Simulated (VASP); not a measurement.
# WSe2 in VASP: single point with PBE+D3(BJ)

Aim: the single point of WSe2 with PBE+D3(BJ).

Program: VASP 6.6.1. These are calculated values, not measurements. Logs are shortened: lines on timing, memory, paths and dates and some standing lists are left out, and cuts for length are marked.

### Step 1. The cell of the first run

The cell holds a slab with vacuum, 3 atoms: a = 3.279 Å, b = 3.279 Å, c = 32.737 Å, α = 90.00°, β = 90.00°, γ = 120.00°.

### Step 2. Single point, PBE+D3(BJ) (a layer taken out of the bulk)

Input file INCAR:

```
PREC = Accurate
ENCUT = 400
EDIFF = 1E-6
ISMEAR = 0
SIGMA = 0.1
LREAL = False
LASPH = True
NELM = 120
ALGO = Normal
ISIF = 2
LWAVE = False
LCHARG = False
LDIPOL = True
IDIPOL = 3
DIPOL = 0.5 0.5 0.500
GGA = PE
IVDW = 12
NBANDS = 20
GGA_COMPAT = False
NELMDL = -8
```

Input file KPOINTS:

```
regular mesh
0
Gamma
  6 6 1
```

Input file POSCAR:

```
WSe2
1.0
    3.2790275604      0.0000000000      0.0000000000
   -1.6395137802      2.8397211670      0.0000000000
    0.0000000000      0.0000000000     32.7374894635
Se W
2 1
Direct
    0.3333333333      0.6666666667      0.4485491284
    0.3333333333      0.6666666667      0.5514508716
    0.6666666667      0.3333333333      0.5000000000
```

Potentials or basis: VASP PAW PBE potentials, release 64 (Se, W_sv).

The run is started by

```bash
> cat potpaw_PBE.64/Se/POTCAR potpaw_PBE.64/W_sv/POTCAR > POTCAR
> mpirun -np 1 vasp_std > vasp.out
```

OUTCAR:

```text
PREC = Accurate
   ENCUT = 400
   EDIFF = 1E-6
   ISMEAR = 0
   LREAL = False
   LASPH = True
   NELM = 120
   ISIF = 2
   GGA = PE
   IVDW = 12
   NELMDL = -8
 IVDW          = 12

 ion  position               nearest neighbor table
   1  0.333  0.667  0.449-   3 2.53   3 2.53   3 2.53
   2  0.333  0.667  0.551-   3 2.53   3 2.53   3 2.53
   3  0.667  0.333  0.500-   1 2.53   2 2.53   1 2.53   2 2.53   1 2.53   2 2.53

  LATTYP: Found a hexagonal cell.
 ALAT       =     3.2790275604
 C/A-ratio  =     9.9839018918

  Lattice vectors:

 A1 = (   3.2790275604,   0.0000000000,   0.0000000000)
 A2 = (  -1.6395137802,   2.8397211670,   0.0000000000)
 A3 = (   0.0000000000,   0.0000000000,  32.7374894635)

Analysis of symmetry for initial positions (statically):
=====================================================================
 Subroutine PRICEL returns:
 Original cell was already a primitive cell.

 Routine SETGRP: Setting up the symmetry group for a
 hexagonal supercell.

 Subroutine GETGRP returns: Found 12 space group operations
 (whereof 12 operations were pure point group operations)
 out of a pool of 24 trial point group operations.

The static configuration has the point symmetry D_3h.

Analysis of symmetry for dynamics (positions and initial velocities):
=====================================================================
 Subroutine PRICEL returns:
 Original cell was already a primitive cell.

 Routine SETGRP: Setting up the symmetry group for a
 hexagonal supercell.

 Subroutine GETGRP returns: Found 12 space group operations
 (whereof 12 operations were pure point group operations)
 out of a pool of 24 trial point group operations.

The dynamic configuration has the point symmetry D_3h.

 Subroutine INISYM returns: Found 12 space group operations
 (whereof 12 operations are pure point group operations),
 and found     1 'primitive' translations

----------------------------------------------------------------------------------------

                                     Primitive cell

  volume of cell :     304.8359

  direct lattice vectors                    reciprocal lattice vectors
     3.279027560  0.000000000  0.000000000     0.304968464  0.176073625  0.000000000
    -1.639513780  2.839721167  0.000000000     0.000000000  0.352147250  0.000000000
     0.000000000  0.000000000 32.737489463     0.000000000  0.000000000  0.030546020

  length of vectors
     3.279027560  3.279027560 32.737489463     0.352147250  0.352147250  0.030546020

  position of ions in fractional coordinates (direct lattice)
     0.333333333  0.666666667  0.448549128
     0.333333333  0.666666667  0.551450872
     0.666666667  0.333333333  0.500000000

  ion indices of the primitive-cell ions
   primitive index   ion index
                 1           1
                 2           2
                 3           3

----------------------------------------------------------------------------------------

 KPOINTS: regular mesh

Automatic generation of k-mesh.
 Grid dimensions read from file:
 generate k-points for:    6    6    1

 Generating k-lattice:

  Cartesian coordinates                     Fractional coordinates (reciprocal lattice)
     0.050828077  0.029345604  0.000000000     0.166666667  0.000000000  0.000000000
     0.000000000  0.058691208  0.000000000     0.000000000  0.166666667  0.000000000
     0.000000000  0.000000000  0.030546020     0.000000000  0.000000000  1.000000000

  Length of vectors
     0.058691208  0.058691208  0.030546020

  Shift w.r.t. Gamma in fractional coordinates (k-lattice)
     0.000000000  0.000000000  0.000000000

 Subroutine IBZKPT returns following result:
 ===========================================

 Found      7 irreducible k-points:

 Following reciprocal coordinates:
            Coordinates               Weight
  0.000000  0.000000  0.000000      1.000000
  0.166667  0.000000  0.000000      6.000000
  0.333333  0.000000  0.000000      6.000000
  0.500000  0.000000  0.000000      3.000000
  0.166667  0.166667  0.000000      6.000000
  0.333333  0.166667  0.000000     12.000000
  0.333333  0.333333  0.000000      2.000000
   k-points           NKPTS =      7   k-points in BZ     NKDIM =      7   number of bands    NBANDS=     20
   number of dos      NEDOS =    301   number of ions     NIONS =      3
   total plane-waves  NPLWV = 124416
   dimension x,y,z NGX =    24 NGY =   24 NGZ =  216
   dimension x,y,z NGXF=    48 NGYF=   48 NGZF=  432
   ions per type =               2   1
   NGX,Y,Z   is equivalent  to a cutoff of  12.17, 12.17, 10.97 a.u.
   NGXF,Y,Z  is equivalent  to a cutoff of  24.34, 24.34, 21.94 a.u.
 SYSTEM =  unknown system
   PREC   = accura    normal or accurate (medium, high low for compatibility)
   ISTART =      0    job   : 0-new  1-cont  2-samecut
   ICHARG =      2    charge: 1-file 2-atom 10-const
   ISPIN  =      1    spin polarized calculation?
   LNONCOLLINEAR =      F non collinear calculations
   LSORBIT =      F    spin-orbit coupling
   LASPH  =      T    aspherical Exc in radial PAW
   ENCUT  =  400.0 eV  29.40 Ry    5.42 a.u.   5.35  5.35 53.39*2*pi/ulx,y,z
   NELM   =    120;   NELMIN=  2; NELMDL= -8     # of ELM steps
   EDIFF  = 0.1E-05   stopping-criterion for ELM
   LREAL  =      F    real-space projection
   EDIFFG = 0.1E-04   stopping-criterion for IOM
   NSW    =      0    number of steps for IOM
   IBRION =     -1    ionic relax: 0-MD 1-quasi-New 2-CG
   NFREE  =      0    steps in history (QN), initial steepest desc. (CG)
   ISIF   =      2    stress and relaxation
   ISYM   =      2    0-nonsym 1-usesym 2-fastsym
   POTIM  = 0.5000    time-step for ionic-motion
   TEBEG  =    0.0;   TEEND  =   0.0 temperature during run
   PSTRESS=    0.0 pullay stress
   NELECT =      26.0000    total number of electrons
   NUPDOWN=      -1.0000    fix difference up-down
   EMIN   =  10.00;   EMAX   =-10.00  energy-range for DOS
   EFERMI =   0.00;   METHOD = LEGACY
   ISMEAR =     0;   SIGMA  =   0.10  broadening in eV -4-tet -1-fermi 0-gaus
   EFERMI_NEDOS =   21; number of points for ismear=-14 and -15
   IALGO  =     38    algorithm
   IMIX   =      4    mixing-type and parameters
     AMIX     =   0.40;   BMIX     =  1.00
     AMIX_MAG =   1.60;   BMIX_MAG =  1.00
  volume/ion in A,a.u.               =     101.61       685.71
  Fermi-wavevector in a.u.,A,eV,Ry     =   0.720627  1.361788  7.065551  0.519303
  Thomas-Fermi vector in A             =   1.810128
   LORBIT       =      0    0 simple, 1 ext, 2 COOP (PROOUT), +10 PAW based schemes
   GGA     = PE    functional components
   LHFCALC =     F    Hartree Fock is set to
   AEXX    =    0.0000 exact exchange contribution
   IVDW    =    12    specifies the selected vdW correction
   LEPSILON=     F    determine dielectric tensor
   LRPA    =     F    only Hartree local field effects (RPA)
 non-spin polarized calculation
 Gauss-broadening in eV      SIGMA  =   0.10
  energy-cutoff  :      400.00
  volume of cell :      304.84
 maximum number of plane-waves:      5615
 NGX is ok and might be reduce to    24

 dipolmoment           0.000000      0.000000      0.000000 electrons x Angstroem

 number of electron      25.9999996 magnetization

 dipolmoment           0.000000      0.000000     -0.000000 electrons x Angstroem

 Free energy of the ion-electron system (eV)
  ---------------------------------------------------
  ext. energy  EPLUGINS =         0.00000000
  ---------------------------------------------------
  free energy    TOTEN  =       -21.60329159 eV

  energy without entropy =      -21.60329159  energy(sigma->0) =      -21.60329159

 E-fermi :  -2.1652     XC(G=0):  -2.4840

 val. band max:       -2.8553488137   @ k =   0.3333   0.3333   0.0000
 cond. band min:      -1.2029479675   @ k =   0.1667   0.1667   0.0000
 fundamental gap:      1.6524008463
 Fermi energy:        -2.1651988097

 k-point     1 :       0.0000    0.0000    0.0000
  band No.  band energies     occupation
      1     -76.8847      2.00000
      2     -41.1367      2.00000
      3     -40.9942      2.00000
      4     -40.9942      2.00000
      5     -17.6932      2.00000
      6     -16.4441      2.00000
[... 12 lines left out ...]
     19       1.8196      0.00000
     20       2.2110      0.00000

 k-point     2 :       0.1667    0.0000    0.0000
  band No.  band energies     occupation
      1     -76.8820      2.00000
      2     -41.1251      2.00000
      3     -41.0547      2.00000
      4     -41.0084      2.00000
      5     -17.2825      2.00000
      6     -16.2348      2.00000
[... 12 lines left out ...]
     19       2.3569      0.00000
     20       2.7628      0.00000

 k-point     3 :       0.3333    0.0000    0.0000
  band No.  band energies     occupation
      1     -76.8766      2.00000
      2     -41.1738      2.00000
      3     -41.1020      2.00000
      4     -41.0367      2.00000
      5     -16.2943      2.00000
      6     -15.7439      2.00000
[... 12 lines left out ...]
     19       3.7002      0.00000
     20       3.7030      0.00000

 k-point     4 :       0.5000    0.0000    0.0000
  band No.  band energies     occupation
      1     -76.8739      2.00000
      2     -41.2324      2.00000
      3     -41.0904      2.00000
      4     -41.0508      2.00000
      5     -15.6502      2.00000
      6     -15.4453      2.00000
[... 12 lines left out ...]
     19       4.2142      0.00000
     20       4.2146      0.00000

 k-point     5 :       0.1667    0.1667    0.0000
  band No.  band energies     occupation
      1     -76.8779      2.00000
      2     -41.1331      2.00000
      3     -41.1078      2.00000
      4     -41.0410      2.00000
      5     -16.5737      2.00000
      6     -15.8769      2.00000
[... 12 lines left out ...]
     19       3.3566      0.00000
     20       3.7955      0.00000

 k-point     6 :       0.3333    0.1667    0.0000
  band No.  band energies     occupation
      1     -76.8739      2.00000
      2     -41.2026      2.00000
      3     -41.0904      2.00000
      4     -41.0814      2.00000
      5     -15.6814      2.00000
      6     -15.4405      2.00000
[... 12 lines left out ...]
     19       4.6260      0.00000
     20       4.8801      0.00000

 k-point     7 :       0.3333    0.3333    0.0000
  band No.  band energies     occupation
      1     -76.8725      2.00000
      2     -41.1725      2.00000
      3     -41.1486      2.00000
      4     -41.0846      2.00000
      5     -15.3468      2.00000
      6     -15.2640      2.00000
[... 12 lines left out ...]
     19       3.6429      0.00000
     20       5.7887      0.00000

------------------------ aborting loop because EDIFF is reached ----------------------------------------

 vacuum level on the upper side and lower side of the slab       (xc-potential included)        -0.061        -0.061

 Edisp (eV)   -1.01585

 E8    (eV) :    -0.4826

  FORCE on cell =-STRESS in cart. coord.  units (eV):
  Direction    XX          YY          ZZ          XY          YZ          ZX
  --------------------------------------------------------------------------------------
  -------------------------------------------------------------------------------------
  Total       0.32396     0.32396     0.30629     0.00000     0.00000     0.00000
  in kB       1.70271     1.70271     1.60981     0.00000     0.00000     0.00000
  external pressure =        1.67 kB  Pullay stress =        0.00 kB

 VOLUME and BASIS-vectors are now :
 -----------------------------------------------------------------------------
  energy-cutoff  :      400.00
  volume of cell :      304.84
      direct lattice vectors                 reciprocal lattice vectors
     3.279027560  0.000000000  0.000000000     0.304968464  0.176073625  0.000000000
    -1.639513780  2.839721167  0.000000000     0.000000000  0.352147250  0.000000000
     0.000000000  0.000000000 32.737489463     0.000000000  0.000000000  0.030546020

 POSITION                                       TOTAL-FORCE (eV/Angst)
 -----------------------------------------------------------------------------------
     -0.00000      1.89315     14.68437         0.000000      0.000000     -0.098683
     -0.00000      1.89315     18.05312        -0.000000      0.000000      0.098683
      1.63951      0.94657     16.36874        -0.000000     -0.000000      0.000000
 -----------------------------------------------------------------------------------
    total drift:                               -0.000000      0.000000      0.000000

  FREE ENERGIE OF THE ION-ELECTRON SYSTEM (eV)
  ---------------------------------------------------
  free  energy   TOTEN  =       -22.6191430054 eV

  energy  without entropy=      -22.6191430054  energy(sigma->0) =      -22.61914301

 vacuum level on the upper side and lower side of the slab         2.185         2.185
```

Run time: 2.2 min. Hardware: 1 thread of Intel Xeon 8259CL, shared host; peak memory 0.35 GiB.

What came out:

* Free energy: -22.6191 eV
* Largest force: 0.099 eV/Å
* Band gap on the k mesh: 1.65 eV (least direct gap 1.69 eV)
* Dispersion energy per atom: -0.339 eV

Forces on the atoms (eV/Å):
```
Se   0.000  0.000 -0.099
Se   0.000  0.000  0.099
W    0.000  0.000  0.000
```

Levels at points of the mesh, in eV from the valence-band top:
| k point | band 11 | band 12 | band 13 | band 14 | band 15 | band 16 |
| --- | --- | --- | --- | --- | --- | --- |
| (0.00, 0.00, 0.00) | -1.16 | -1.16 | -0.44 | 3.01 | 3.01 | 3.17 |
| (0.50, 0.00, 0.00) | -2.22 | -1.03 | -0.86 | 2.50 | 2.82 | 3.72 |

Caveat: the cell differs from its parent crystal (a layer taken out of the bulk); spin-orbit coupling is left out, which moves the levels of the heavy elements.
